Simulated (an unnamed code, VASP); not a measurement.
**Hf7GeO15: VASP beside the unnamed code**

```
CELL_PARAMETERS angstrom
-3.60477 3.60477 5.26471
3.60477 -3.60477 5.26471
3.60477 3.60477 -5.26471
ATOMIC_POSITIONS crystal
Hf 0.94422 0.96362 0.44875
Hf 0.02843 0.48109 0.97868
Hf 0.48425 0.94827 0.91717
Hf 0.99303 0.01915 0.96703
Hf 0.99830 0.45244 0.46173
Hf 0.46908 0.95885 0.45498
Hf 0.48821 0.49494 0.95858
Ge 0.61580 0.51803 0.56082
O 0.11972 0.31630 0.70084
O 0.15369 0.81457 0.36738
O 0.62413 0.82304 0.70525
O 0.51755 0.18564 0.84561
O 0.36398 0.61880 0.18103
O 0.85057 0.10497 0.20934
O 0.96324 0.66075 0.79073
O 0.06200 0.37710 0.19765
O 0.18488 0.00511 0.83391
O 0.71832 0.54687 0.88570
O 0.59275 0.90163 0.21402
O 0.28196 0.10305 0.30262
O 0.32829 0.61297 0.71723
O 0.82820 0.12063 0.70596
O 0.79262 0.62652 0.33456
```

Alike in both runs: functional PBE; k mesh 1 × 1 × 1; occupations fermi-dirac, width 0.01 eV; no spin polarisation.

The unnamed code relaxed the structure, and its values are those at the end. VASP's run is a single point on that final structure, the one shown.

```csv
,VASP,unnamed code
version,VASP 6.6.1,unnamed code
potentials or method,"VASP PAW PBE potentials, release 64 (Hf_pv, Ge_d, O)",plane-wave PAW DFT
plane-wave cutoff (eV),520,420
valence electrons in the cell,174,286
```

```tsv
	VASP	unnamed code	unnamed code less VASP
rms of the force components (eV/Å)	0.049	0.002	-0.0466
```

With one functional, cell and mesh, what is left measures potentials, basis and numerics. VASP's potentials hold 174 valence electrons a cell and the unnamed code's 286, so a difference there can come from the potentials and not from the codes.

Spin-orbit coupling is off throughout.

Time and hardware:

|  | VASP | unnamed code |
| --- | --- | --- |
| wall time | not given | 20 s |
| run on | 1 core | 2 threads |
| processor | Intel Xeon 8259CL | AMD EPYC 7R13 (Zen 3) |
| GPUs | none | 1 NVIDIA H100 GPU |
| launch command | `mpirun -np 1 vasp_gam > vasp.out` | not recorded |

Each run was timed once on a shared host, so it is rough. The unnamed code's time covers its whole relaxation, of 22 steps. The unnamed code was a development build. These times show the scale of the cost.
